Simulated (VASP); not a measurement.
The system is ZnNi3N.

```
CELL_PARAMETERS angstrom
3.76506 0.00000 0.00000
0.00000 3.76506 0.00000
0.00000 0.00000 3.76506
ATOMIC_POSITIONS crystal
Zn 0.00000 0.00000 0.00000
Ni 0.00000 0.50000 0.50000
Ni 0.50000 0.50000 0.00000
Ni 0.50000 0.00000 0.50000
N 0.50000 0.50000 0.50000
```

- Program: VASP 6.6.1
- Task: relaxation of cell and atoms
- Functional: PBEsol
- Potentials or basis: VASP PAW PBE potentials, release 64 (Zn, Ni, N)
- Cutoff: 600 eV
- k mesh: 10 × 10 × 10
- Occupations: gaussian, width 0.1 eV
- Spin: no spin polarisation

At the start: pressure -8.4 GPa; volume 10.67 Å³/atom.

**Question.** Where does the relaxation end?

**Answer.** Over 3 steps the energy falls by 12.4 meV/atom and the volume is 10.22 Å³/atom (-4.2 %); space group Pm-3m (No. 221, to 0.1 Å) before and after.

The path:
```tsv
step	energy change (eV)	largest force (eV/Å)	pressure (GPa)	volume (Å³)
1	0.0000	0.0000	-8.36	53.37
2	-0.0063	0.0000	9.82	49.18
3	-0.0622	0.0000	-0.06	51.12
```

Final structure:
```
CELL_PARAMETERS angstrom
3.71145 0.00000 0.00000
0.00000 3.71145 0.00000
0.00000 0.00000 3.71145
ATOMIC_POSITIONS crystal
Zn 0.00000 0.00000 0.00000
Ni 0.00000 0.50000 0.50000
Ni 0.50000 0.50000 0.00000
Ni 0.50000 0.00000 0.50000
N 0.50000 0.50000 0.50000
```

Caveat: the PAW data sets were made with another functional, which shifts forces and pressure a little; the run has no spin polarisation.

Run time: the PBEsol cell relaxation behind this (5 atoms in its input) took 1.9 min (wall time) on one MPI rank of Intel Xeon 6975P-C (Granite Rapids). Command: `mpirun -np 1 vasp_std > vasp.out`. The host was shared with other jobs, which can slow a run.
